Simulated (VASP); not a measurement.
Input of a VASP 6.6.1 run:

INCAR

```
SYSTEM = WS2
ALGO = Normal
EDIFF = 1E-6
ENCUT = 520
GGA = RP
ISIF = 2
ISMEAR = -1
LASPH = .TRUE.
LCHARG = .FALSE.
LREAL = .FALSE.
LWAVE = .FALSE.
NBANDS = 35
NELM = 80
PREC = Accurate
SIGMA = 0.05
```

Contents of KPOINTS:

```
k-points
0
G
  10 10 3
  0 0 0
```

POSCAR

```
WS2
1.0
    3.2010602164      0.0000000000      0.0000000000
   -1.6005301082      2.7721994664      0.0000000000
    0.0000000000      0.0000000000     12.5827838695
W S
2 4
Direct
    0.6666666667      0.3333333333      0.7500000000
    0.3333333333      0.6666666667      0.2500000000
    0.6666666667      0.3333333333      0.3750000000
    0.3333333333      0.6666666667      0.8750000000
    0.6666666667      0.3333333333      0.1250000000
    0.3333333333      0.6666666667      0.6250000000
```

Potentials or basis: VASP PAW PBE potentials, release 64 (W_sv, S).

The run is started by

```console
$ cat potpaw_PBE.64/W_sv/POTCAR potpaw_PBE.64/S/POTCAR > POTCAR
$ mpirun -np 1 vasp_std > vasp.out
```

(1) Predict the pressure.

(2) Predict the band gap on the k mesh.

(3) What does it give for the largest force?

Answers

(1) 1.7 GPa.

(2) 1.20 eV (least direct gap 2.04 eV).

(3) 0.139 eV/Å.

Caveat: the PAW data sets were made with another functional, which shifts forces and pressure a little; spin-orbit coupling is left out, which moves the levels of the heavy elements; this functional lacks dispersion, which binds layers or chains, so the pressure and a relaxed spacing across them are unreliable.

The RPBE single point behind this (6 atoms in its input) took 1.7 min of wall time on one MPI rank of Intel Xeon Platinum 8259CL (Skylake/Cascade Lake). The host was shared with other jobs.
